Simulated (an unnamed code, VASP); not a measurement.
One calculation of NbAl2F3, two programs

```
CELL_PARAMETERS angstrom
-2.18829 2.18829 4.64256
2.18829 -2.18829 4.64256
2.18829 2.18829 -4.64256
ATOMIC_POSITIONS crystal
Al 0.75000 0.25000 0.50000
Al 0.25000 0.75000 0.50000
Nb 0.00000 0.00000 0.00000
F 0.24691 0.24691 0.00000
F 0.75309 0.75309 0.00000
F 0.50000 0.50000 0.00000
```

Alike in both runs: functional PBE; k mesh 12 × 12 × 12; occupations gaussian, width 0.1 eV; no spin polarisation.

The unnamed code relaxed the structure, and its values are those at the end. VASP's run is a single point on that final structure, the one shown.

```csv
,VASP,unnamed code
version,VASP 6.6.1,unnamed code
potentials or method,"VASP PAW PBE potentials, release 64 (Al, Nb_sv, F)","scalar-relativistic, plane waves, PAW"
plane-wave cutoff (eV),520,420
valence electrons in the cell,40,40
```

```tsv
	VASP	unnamed code	unnamed code less VASP
gap on the k mesh at the Fermi level (eV)	none	none	-
pressure (GPa)	-0.2	0.0	+0.22
```

A gap of «none» marks a metal or a gap that the smearing closes.

Cost of the runs:

|  | unnamed code | VASP |
| --- | --- | --- |
| wall time | 108 s | not given |
| run on | 1 thread | 1 core |
| processor | Arm Neoverse V1 | virtual AMD Turin |
| launch command | `dft run input.yaml --threads 1 --pin off --max-ram 2560MiB --backend cpu --events-out ev --progress --plain --runs-dir out` | `mpirun -np 1 vasp_std > vasp.out` |

Each run was timed once on a host shared with other jobs, which can slow it. The unnamed code's time covers its whole relaxation, of 5 steps. The unnamed code was a development build. These times show the scale of the cost.
